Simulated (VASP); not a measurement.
Wanted: the native input for a VASP 6.6.1 run.

| Property | Result |
| --- | --- |
| Task | relaxation of cell and atoms |
| Functional | PBE |
| Potentials or basis | VASP PAW PBE potentials, release 64 (Dy_3, H), 4f in core |
| Cutoff | 500 eV |
| k mesh | 4 × 4 × 3 |
| Occupations | gaussian, width 0.2 eV |
| Spin | no spin polarisation |
| Dipole correction | no |
| Further INCAR settings | ALGO = Normal; EDIFF = 1e-07; IBRION = 2; EDIFFG = -0.08; NSW = 36; ISIF = 3 |

The structure of Dy2H lies in POSCAR:

```
Dy2H
1.0
    4.5712381800      0.0000000000      0.0000000000
   -2.2856190900      3.9588083900      0.0000000000
    0.0000000000      0.0000000000      6.7373838000
Dy H
4 2
Direct
    0.0000000000      0.0000000000      0.0000000000
    0.0000000000      0.0000000000      0.5000000000
    0.3333333300      0.6666666700      0.7500000000
    0.6666666700      0.3333333300      0.2500000000
    0.0000000000      0.0000000000      0.2500000000
    0.0000000000      0.0000000000      0.7500000000
```

The cell was generated, and may not be a known phase.

One way to write it, as run:

INCAR

```
SYSTEM = Dy2H
PREC = Accurate
ENCUT = 500
EDIFF = 1E-7
ISMEAR = 0
SIGMA = 0.2
LREAL = .FALSE.
LASPH = .TRUE.
NELM = 200
ALGO = Normal
ISIF = 3
LWAVE = .FALSE.
LCHARG = .FALSE.
GGA = PE
IBRION = 2
NSW = 36
EDIFFG = -0.08
GGA_COMPAT = .FALSE.
NELMIN = 4
LMAXMIX = 6
```

KPOINTS

```
regular mesh
0
G
  4 4 3
  0 0 0
```

Potentials or basis: VASP PAW PBE potentials, release 64 (Dy_3, H), 4f in core.

The run is started by

```console
$ cat potpaw_PBE.64/Dy_3/POTCAR potpaw_PBE.64/H/POTCAR > POTCAR
$ mpirun -np 1 vasp_std > vasp.out
```

Results of the run:

```yaml
Relaxed_volume: 22.34 Å³/atom
Relaxed_cell: a = 3.748 Å, b = 3.748 Å, c = 11.022 Å, α = 90.00°, β = 90.00°, γ = 120.00°
Space_group_after_relaxing_to_0.1_Å: P6_3/mmc (No. 194)
Energy_gained_by_relaxing: 1145.1 meV/atom
Ionic_steps: 13
Pressure_after_relaxing: -0.4 GPa
Band_gap_on_the_k_mesh: zero (bands 19 and 20 overlap by 1.35 eV)
```

Caveat: the k points lie up to 0.48 Å⁻¹ apart in the final cell, too coarse for converged energies and pressures of a metal; a cell axis changed by over 15 % at a fixed basis, so the end point is rough; spin-orbit coupling is left out, which moves the levels of the heavy elements; the 4f electrons are frozen in the core, so they carry no moment and show no levels.

Wall time 6.2 min on 1 thread of Intel(R) Xeon(R) Platinum 8259CL CPU @ 2.50GHz (Skylake/Cascade Lake), with other jobs on the host, peak memory 0.25 GiB.
